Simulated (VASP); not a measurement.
# Ir (P6/mmm) in VASP: a series of runs

Runs on Ir. Level: PBEsol. Tasks: single point, relaxation of cell and atoms.

All numbers are computed with VASP 6.6.1; they aren't measurements. Logs are shortened: lines on timing, memory, paths and dates and some standing lists are left out, and cuts for length are marked.

**1. The cell of the first run**

It takes space group P6/mmm (No. 191, hexagonal). Conventional cell: a = 4.336 Å, b = 4.336 Å, c = 2.668 Å, α = 90.00°, β = 90.00°, γ = 120.00°. Ir (site symmetry 6/mmm) has 14 Ir at 2.67 to 2.84 Å within 3.5 Å. Ir (site symmetry -6m2) has 11 Ir at 2.50 to 2.84 Å within 3.3 Å.

This isn't the form of Ir at room conditions, which is fcc.

**2. Single point, PBEsol**

File INCAR:

```
SYSTEM = Ir
PREC     = Accurate       ! precision mode
ENCUT    = 520            ! plane-wave cutoff, eV
EDIFF    = 1E-6           ! SCF threshold, eV
ISMEAR   = 0              ! smearing method
SIGMA    = 0.1            ! smearing width, eV
LREAL    = .False.        ! projectors in reciprocal space
LASPH    = .True.         ! aspherical terms in the spheres
NELM     = 80             ! most SCF steps
ALGO     = Fast           ! electronic algorithm
ISIF     = 2              ! what is computed and relaxed
LWAVE    = .False.        ! write WAVECAR
LCHARG   = .False.        ! write CHGCAR
GGA      = PS             ! functional
NBANDS   = 20             ! bands
```

File KPOINTS:

```
Automatic mesh
0
Gamma
  12 12 16
  0 0 0
```

File POSCAR:

```
Ir
1.0
    4.3361961435      0.0000000000      0.0000000000
   -2.1680980718      3.7552560160      0.0000000000
    0.0000000000      0.0000000000      2.6676042866
Ir
3
Direct
    0.0000000000      0.0000000000      0.0000000000
    0.3333333333      0.6666666667      0.5000000000
    0.6666666667      0.3333333333      0.5000000000
```

Potentials or basis: VASP PAW PBE potentials, release 64 (Ir).

Launch:

```console
cat potpaw_PBE.64/Ir/POTCAR > POTCAR
mpirun -np 1 vasp_std > vasp.out
```

OUTCAR:

```text
SYSTEM = Ir
   PREC = Accurate
   ENCUT = 520
   EDIFF = 1E-6
   ISMEAR = 0
   LREAL = .False.
   LASPH = .True.
   NELM = 80
   ISIF = 2
   GGA = PS

 ion  position               nearest neighbor table
   1  0.000  0.000  0.000-   2 2.84   3 2.84   2 2.84   3 2.84   2 2.84   2 2.84   3 2.84   3 2.84
                             3 2.84   3 2.84   2 2.84   2 2.84
   2  0.333  0.667  0.500-   3 2.50   3 2.50   3 2.50   1 2.84   1 2.84   1 2.84   1 2.84   1 2.84
                             1 2.84
   3  0.667  0.333  0.500-   2 2.50   2 2.50   2 2.50   1 2.84   1 2.84   1 2.84   1 2.84   1 2.84
                             1 2.84

  LATTYP: Found a hexagonal cell.
 ALAT       =     4.3361961435
 C/A-ratio  =     0.6151945619

  Lattice vectors:

 A1 = (   4.3361961435,   0.0000000000,   0.0000000000)
 A2 = (  -2.1680980718,   3.7552560160,   0.0000000000)
 A3 = (   0.0000000000,   0.0000000000,   2.6676042866)

Analysis of symmetry for initial positions (statically):
=====================================================================
 Subroutine PRICEL returns:
 Original cell was already a primitive cell.

 Routine SETGRP: Setting up the symmetry group for a
 hexagonal supercell.

 Subroutine GETGRP returns: Found 24 space group operations
 (whereof 24 operations were pure point group operations)
 out of a pool of 24 trial point group operations.

The static configuration has the point symmetry D_6h.

Analysis of symmetry for dynamics (positions and initial velocities):
=====================================================================
 Subroutine PRICEL returns:
 Original cell was already a primitive cell.

 Routine SETGRP: Setting up the symmetry group for a
 hexagonal supercell.

 Subroutine GETGRP returns: Found 24 space group operations
 (whereof 24 operations were pure point group operations)
 out of a pool of 24 trial point group operations.

The dynamic configuration has the point symmetry D_6h.

 Subroutine INISYM returns: Found 24 space group operations
 (whereof 24 operations are pure point group operations),
 and found     1 'primitive' translations

----------------------------------------------------------------------------------------

                                     Primitive cell

  volume of cell :      43.4380

  direct lattice vectors                    reciprocal lattice vectors
     4.336196143  0.000000000  0.000000000     0.230616874  0.133146714  0.000000000
    -2.168098072  3.755256016  0.000000000     0.000000000  0.266293429  0.000000000
     0.000000000  0.000000000  2.667604287     0.000000000  0.000000000  0.374868194

  length of vectors
     4.336196143  4.336196143  2.667604287     0.266293429  0.266293429  0.374868194

  position of ions in fractional coordinates (direct lattice)
     0.000000000  0.000000000  0.000000000
     0.333333333  0.666666667  0.500000000
     0.666666667  0.333333333  0.500000000

  ion indices of the primitive-cell ions
   primitive index   ion index
                 1           1
                 2           2
                 3           3

----------------------------------------------------------------------------------------

 KPOINTS: Automatic mesh

Automatic generation of k-mesh.
 Grid dimensions read from file:
 generate k-points for:   12   12   16

 Generating k-lattice:

  Cartesian coordinates                     Fractional coordinates (reciprocal lattice)
     0.019218073  0.011095560  0.000000000     0.083333333  0.000000000  0.000000000
     0.000000000  0.022191119  0.000000000     0.000000000  0.083333333  0.000000000
     0.000000000  0.000000000  0.023429262     0.000000000  0.000000000  0.062500000

  Length of vectors
     0.022191119  0.022191119  0.023429262

  Shift w.r.t. Gamma in fractional coordinates (k-lattice)
     0.000000000  0.000000000  0.000000000

 Subroutine IBZKPT returns following result:
 ===========================================

 Found    171 irreducible k-points:

 Following reciprocal coordinates:
            Coordinates               Weight
  0.000000  0.000000  0.000000      1.000000
  0.083333  0.000000  0.000000      6.000000
  0.166667  0.000000  0.000000      6.000000
  0.250000  0.000000  0.000000      6.000000
  0.333333  0.000000  0.000000      6.000000
  0.416667  0.000000  0.000000      6.000000
[... 16 lines left out ...]
  0.250000  0.000000  0.062500     12.000000
  0.333333  0.000000  0.062500     12.000000
 [... further k-points ...]
   k-points           NKPTS =    171   k-points in BZ     NKDIM =    171   number of bands    NBANDS=     20
   number of dos      NEDOS =    301   number of ions     NIONS =      3
   total plane-waves  NPLWV =  20480
   dimension x,y,z NGX =    32 NGY =   32 NGZ =   20
   dimension x,y,z NGXF=    64 NGYF=   64 NGZF=   40
   ions per type =               3
   NGX,Y,Z   is equivalent  to a cutoff of  12.27, 12.27, 12.46 a.u.
   NGXF,Y,Z  is equivalent  to a cutoff of  24.54, 24.54, 24.93 a.u.
 SYSTEM =  Ir
   PREC   = accura    normal or accurate (medium, high low for compatibility)
   ISTART =      0    job   : 0-new  1-cont  2-samecut
   ICHARG =      2    charge: 1-file 2-atom 10-const
   ISPIN  =      1    spin polarized calculation?
   LNONCOLLINEAR =      F non collinear calculations
   LSORBIT =      F    spin-orbit coupling
   LASPH  =      T    aspherical Exc in radial PAW
   ENCUT  =  520.0 eV  38.22 Ry    6.18 a.u.   8.06  8.06  4.96*2*pi/ulx,y,z
   NELM   =     80;   NELMIN=  2; NELMDL= -5     # of ELM steps
   EDIFF  = 0.1E-05   stopping-criterion for ELM
   LREAL  =      F    real-space projection
   EDIFFG = 0.1E-04   stopping-criterion for IOM
   NSW    =      0    number of steps for IOM
   IBRION =     -1    ionic relax: 0-MD 1-quasi-New 2-CG
   NFREE  =      0    steps in history (QN), initial steepest desc. (CG)
   ISIF   =      2    stress and relaxation
   ISYM   =      2    0-nonsym 1-usesym 2-fastsym
   POTIM  = 0.5000    time-step for ionic-motion
   TEBEG  =    0.0;   TEEND  =   0.0 temperature during run
   PSTRESS=    0.0 pullay stress
   NELECT =      27.0000    total number of electrons
   NUPDOWN=      -1.0000    fix difference up-down
   EMIN   =  10.00;   EMAX   =-10.00  energy-range for DOS
   EFERMI =   0.00;   METHOD = LEGACY
   ISMEAR =     0;   SIGMA  =   0.10  broadening in eV -4-tet -1-fermi 0-gaus
   EFERMI_NEDOS =   21; number of points for ismear=-14 and -15
   IALGO  =     68    algorithm
   IMIX   =      4    mixing-type and parameters
     AMIX     =   0.40;   BMIX     =  1.00
     AMIX_MAG =   1.60;   BMIX_MAG =  1.00
  volume/ion in A,a.u.               =      14.48        97.71
  Fermi-wavevector in a.u.,A,eV,Ry     =   1.397138  2.640209 26.558518  1.951996
  Thomas-Fermi vector in A             =   2.520424
   LORBIT       =      0    0 simple, 1 ext, 2 COOP (PROOUT), +10 PAW based schemes
   GGA     = PS    functional components
   LHFCALC =     F    Hartree Fock is set to
   AEXX    =    0.0000 exact exchange contribution
   IVDW    =     0    specifies the selected vdW correction
   LEPSILON=     F    determine dielectric tensor
   LRPA    =     F    only Hartree local field effects (RPA)
 non-spin polarized calculation
 RMM-DIIS sequential band-by-band and
 Gauss-broadening in eV      SIGMA  =   0.10
  energy-cutoff  :      520.00
  volume of cell :       43.44
 maximum number of plane-waves:      1191
   NGX = 17   NGY = 17   NGZ =  9

 number of electron      27.0000002 magnetization

 Free energy of the ion-electron system (eV)
  ---------------------------------------------------
  ext. energy  EPLUGINS =         0.00000000
  ---------------------------------------------------
  free energy    TOTEN  =       -28.39631408 eV

  energy without entropy =      -28.37151976  energy(sigma->0) =      -28.38391692

 E-fermi :   9.8501     XC(G=0): -13.9478

 val. band max:        9.8447849341   @ k =   0.3333   0.1667   0.1250
 cond. band min:       9.8504730110   @ k =   0.1667   0.0833   0.3750
 fundamental gap:      0.0056880769
 Fermi energy:         9.8501325139

 k-point     1 :       0.0000    0.0000    0.0000
  band No.  band energies     occupation
      1      -1.0884      2.00000
      2       2.6271      2.00000
      3       4.9336      2.00000
      4       5.2408      2.00000
      5       5.2408      2.00000
      6       5.2517      2.00000
[... 12 lines left out ...]
     19      18.3554      0.00000
     20      18.3879      0.00000

 k-point     2 :       0.0833    0.0000    0.0000
  band No.  band energies     occupation
      1      -0.9796      2.00000
      2       2.6602      2.00000
      3       4.5117      2.00000
      4       4.8443      2.00000
      5       4.8836      2.00000
      6       5.5153      2.00000
[... 12 lines left out ...]
     19      16.9515      0.00000
     20      17.6711      0.00000

 k-point     3 :       0.1667    0.0000    0.0000
  band No.  band energies     occupation
      1      -0.6606      2.00000
      2       2.7317      2.00000
      3       3.8358      2.00000
      4       4.5456      2.00000
      5       4.5701      2.00000
      6       5.4996      2.00000
[... 12 lines left out ...]
     19      16.6483      0.00000
     20      18.2100      0.00000

 k-point     4 :       0.2500    0.0000    0.0000
  band No.  band energies     occupation
      1      -0.1549      2.00000
      2       2.6747      2.00000
      3       3.3884      2.00000
      4       4.1667      2.00000
      5       4.4165      2.00000
      6       5.3537      2.00000
[... 12 lines left out ...]
     19      16.9253      0.00000
     20      19.3075      0.00000

 k-point     5 :       0.3333    0.0000    0.0000
  band No.  band energies     occupation
      1       0.4950      2.00000
      2       2.3430      2.00000
      3       3.2203      2.00000
      4       3.9230      2.00000
      5       4.3652      2.00000
      6       5.1027      2.00000
[... 12 lines left out ...]
     19      17.1904      0.00000
     20      20.8456      0.00000
[... 353 lines left out ...]
      6       5.5178      2.00000
[... 12 lines left out ...]
     19      17.0725      0.00000
     20      17.7534      0.00000

 k-point    22 :       0.1667    0.0000    0.0625
  band No.  band energies     occupation
      1      -0.5479      2.00000
      2       2.8691      2.00000
      3       3.8450      2.00000
      4       4.5220      2.00000
      5       4.6153      2.00000
      6       5.5701      2.00000
[... 12 lines left out ...]
     19      16.6187      0.00000
     20      18.2792      0.00000

 k-point    23 :       0.2500    0.0000    0.0625
  band No.  band energies     occupation
      1      -0.0455      2.00000
      2       2.7938      2.00000
      3       3.4496      2.00000
      4       4.2188      2.00000
      5       4.3843      2.00000
      6       5.4399      2.00000
[... 12 lines left out ...]
     19      16.8975      0.00000
     20      19.3795      0.00000

 k-point    24 :       0.3333    0.0000    0.0625
  band No.  band energies     occupation
      1       0.6014      2.00000
      2       2.4347      2.00000
      3       3.3416      2.00000
      4       3.9546      2.00000
      5       4.3438      2.00000
      6       5.1864      2.00000
[... 12 lines left out ...]
     19      17.1632      0.00000
     20      20.9274      0.00000

 [... further k-points ...]
[... 5 lines left out ...]
  --------------------------------------------------------------------------------------
  -------------------------------------------------------------------------------------
  Total        0.2402138      0.2402138      0.1852847     -0.0000000      0.0000000     -0.0000000
  in kB        8.8601025      8.8601025      6.8340845     -0.0000000      0.0000000     -0.0000000
  external PRESSURE =       8.1847631 kB  Pullay stress =       0.0000000 kB

 VOLUME and BASIS-vectors are now :
 -----------------------------------------------------------------------------
  energy-cutoff  :      520.00
  volume of cell :       43.44
      direct lattice vectors                 reciprocal lattice vectors
     4.336196143  0.000000000  0.000000000     0.230616874  0.133146714  0.000000000
    -2.168098072  3.755256016  0.000000000     0.000000000  0.266293429  0.000000000
     0.000000000  0.000000000  2.667604287     0.000000000  0.000000000  0.374868194

 POSITION                                       TOTAL-FORCE (eV/Angst)
 -----------------------------------------------------------------------------------
      0.00000      0.00000      0.00000        -0.000000      0.000000      0.000000
     -0.00000      2.50350      1.33380        -0.000000      0.000000      0.000000
      2.16810      1.25175      1.33380         0.000000      0.000000     -0.000000
 -----------------------------------------------------------------------------------
    total drift:                               -0.000000      0.000000      0.000000

  FREE ENERGIE OF THE ION-ELECTRON SYSTEM (eV)
  ---------------------------------------------------
  free  energy   TOTEN  =       -28.3963140816 eV

  energy  without entropy=      -28.3715197645  energy(sigma->0) =      -28.38391692
```

It took 3 min on 1 thread of Intel Xeon 8259CL, shared host; peak memory 0.24 GiB.

What came out:

* Free energy: -28.3963 eV
* Pressure: 0.8 GPa
* Band gap on the k mesh: zero (an odd number of electrons rules out a gap without spin polarisation)

Levels at points of the mesh, in eV from the Fermi level:
```tsv
k point	band 10	band 11	band 12	band 13	band 14	band 15	band 16	band 17	band 18	band 19
(0.00, 0.00, 0.00)	-3.09	-2.05	-2.05	-2.02	-2.02	1.20	1.20	6.08	7.38	8.51
(0.50, 0.00, 0.00)	-1.79	-1.78	-0.56	-0.32	0.24	0.25	0.34	0.37	1.27	7.60
(0.00, 0.00, 0.50)	-2.96	0.05	0.05	0.64	0.64	2.20	2.88	3.30	8.13	8.97
(0.50, 0.00, 0.50)	-2.11	-1.75	-0.52	0.32	0.69	1.70	2.01	3.47	6.36	6.63
```

Caveat: the PAW data sets were made with another functional, which shifts forces and pressure a little; spin-orbit coupling is left out, which moves the levels of the heavy elements.

**3. Relaxation of cell and atoms, PBEsol**

File INCAR:

```
SYSTEM = Ir
PREC     = Accurate       ! precision mode
ENCUT    = 600            ! plane-wave cutoff, eV
EDIFF    = 1E-6           ! SCF threshold, eV
ISMEAR   = 0              ! smearing method
SIGMA    = 0.1            ! smearing width, eV
LREAL    = .False.        ! projectors in reciprocal space
LASPH    = .True.         ! aspherical terms in the spheres
NELM     = 80             ! most SCF steps
ALGO     = Fast           ! electronic algorithm
ISIF     = 3              ! what is computed and relaxed
LWAVE    = .False.        ! write WAVECAR
LCHARG   = .False.        ! write CHGCAR
GGA      = PS             ! functional
IBRION   = 2              ! ionic algorithm
NSW      = 80             ! ionic steps
EDIFFG   = -0.01          ! ionic threshold
```

KPOINTS is that of step 2.

File POSCAR:

```
Ir
1.0
    4.3337426501      0.0000000000      0.0000000000
   -2.1668713251      3.7531312285      0.0000000000
    0.0000000000      0.0000000000      2.6698816608
Ir
3
Direct
    0.0000000000      0.0000000000      0.0000000000
    0.3333333333      0.6666666667      0.5000000000
    0.6666666667      0.3333333333      0.5000000000
```

Potentials or basis: VASP PAW PBE potentials, release 64 (Ir).

Launch:

```console
cat potpaw_PBE.64/Ir/POTCAR > POTCAR
mpirun -np 1 vasp_std > vasp.out
```

It took 5.1 min on 1 thread of Intel Xeon 6975P-C (Granite Rapids), shared host; peak memory 0.28 GiB.

The run converged. Its results:

| Item | Value |
| --- | --- |
| Free energy | -28.3966 eV |
| Relaxed volume | 14.52 Å³/atom |
| Relaxed cell | a = 4.340 Å, b = 4.340 Å, c = 2.669 Å, α = 90.00°, β = 90.00°, γ = 120.00° |
| Space group after relaxing (to 0.1 Å) | P6/mmm (No. 191) |
| Energy gained by relaxing | 0.2 meV/atom |
| Ionic steps | 6 |
| Pressure after relaxing | 0.0 GPa |
| Band gap on the k mesh | zero (an odd number of electrons rules out a gap without spin polarisation) |

The path:
```csv
step,energy change (eV),largest force (eV/Å),pressure (GPa),volume (Å³)
1,0.0000,0.0000,1.03,43.43
2,0.0054,0.0000,-3.80,44.01
3,-0.0005,0.0000,-0.07,43.56
4,-0.0005,0.0000,-0.07,43.56
5,-0.0005,0.0000,0.07,43.54
6,-0.0005,0.0000,0.00,43.55
```

Final structure:
```yaml
crystal:
  lattice:
    - [4.34018, 0.00000, 0.00000]
    - [-2.17009, 3.75870, 0.00000]
    - [0.00000, 0.00000, 2.66946]
  atoms:
    - { symbol: Ir, position: [0.00000, 0.00000, 0.00000] }
    - { symbol: Ir, position: [0.33333, 0.66667, 0.50000] }
    - { symbol: Ir, position: [0.66667, 0.33333, 0.50000] }
```

Levels at points of the mesh, in eV from the Fermi level:
```
           k point  band 10  band 11  band 12  band 13  band 14  band 15  band 16  band 17
(0.00, 0.00, 0.00)    -3.08    -2.04    -2.04    -2.00    -2.00     1.20     1.20     6.06
(0.50, 0.00, 0.00)    -1.78    -1.77    -0.56    -0.32     0.24     0.25     0.34     0.37
(0.00, 0.00, 0.50)    -2.95     0.05     0.05     0.64     0.64     2.19     2.87     3.29
(0.50, 0.00, 0.50)    -2.10    -1.74    -0.51     0.32     0.69     1.70     2.01     3.46
```

Caveat: the PAW data sets were made with another functional, which shifts forces and pressure a little; spin-orbit coupling is left out, which moves the levels of the heavy elements.
